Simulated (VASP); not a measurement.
Si3Ge, 4 atoms in the cell. It takes space group Fm-3m (No. 225, cubic). The conventional cell has a = 6.365 Å, b = 6.365 Å, c = 6.365 Å, α = 90.00°, β = 90.00°, γ = 90.00°. Within 3.6 Å of Si (site symmetry -43m) lie 10 Si at 2.76 to 3.18 Å and 4 Ge at 2.76 Å. Within 3.6 Å of Si (site symmetry m-3m) lie 8 Si at 2.76 Å and 6 Ge at 3.18 Å. Ge (site symmetry m-3m) has 14 Si at 2.76 to 3.18 Å within 3.6 Å. The cell was generated, and may not be a known phase.

```yaml
Program: VASP 6.6.1
Task: single point
Functional: PBE
Potentials_or_basis: VASP PAW PBE potentials, release 64 (Si, Ge_d)
Cutoff: 500 eV
k_mesh: 6 × 6 × 6
Occupations: gaussian, width 0.1 eV
Spin: no spin polarisation
Dipole_correction: no
Further_INCAR_settings: ALGO = Normal; EDIFF = 1e-06; NBANDS = 21
```

Potentials or basis: VASP PAW PBE potentials, release 64 (Si, Ge_d).

Command:

```bash
$ cat potpaw_PBE.64/Si/POTCAR potpaw_PBE.64/Ge_d/POTCAR > POTCAR
$ mpirun -np 1 vasp_std > vasp.out
```

Hardware: 1 thread of Intel(R) Xeon(R) Processor (Emerald Rapids), with other jobs on the host.

**Question.** Estimate the wall time of this run.

**Answer.** Run time: 15 s on 1 thread of Intel(R) Xeon(R) Processor (Emerald Rapids) (shared host), peak memory 0.2 GiB. Counts: scf iterations 11, k points 16.
